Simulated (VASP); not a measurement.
# P: single point with PBEsol+D3(BJ)

Crystal: P.

```xyz
2
Lattice="1.6482 0.9516 2.6910 -1.6482 0.9516 2.6910 0.0000 -1.9031 2.6910" Properties=species:S:1:pos:R:3 pbc="T T T"
P     0.0000    0.0000    2.0183
P     0.0000    0.0000    6.0548
```

This isn't the form of P at room conditions, which is orthorhombic.

```
Program             : VASP 6.6.1
Task                : single point
Functional          : PBEsol
Dispersion          : D3(BJ)
Potentials or basis : VASP PAW PBE potentials, release 64 (P)
Cutoff              : 500 eV
k mesh              : 15 × 15 × 15
Occupations         : gaussian, width 0.1 eV
Spin                : no spin polarisation
```

```yaml
Pressure: 12.6 GPa
Band_gap_on_the_k_mesh: zero (bands 5 and 6 overlap by 3.11 eV)
Dispersion_energy_per_atom: -0.449 eV
```

Levels at points of the mesh, in eV from the Fermi level:
```tsv
k point	band 3	band 4	band 5	band 6	band 7	band 8
(0.00, 0.00, 0.00)	-2.42	-2.41	0.03	4.04	4.04	4.05
```

Run time: 46 s on 1 thread of Intel Xeon 8481C, with other jobs on the host, peak memory 0.2 GiB.

Caveat: the cell stands under pressure; the PAW data sets were made with another functional, which shifts forces and pressure a little.
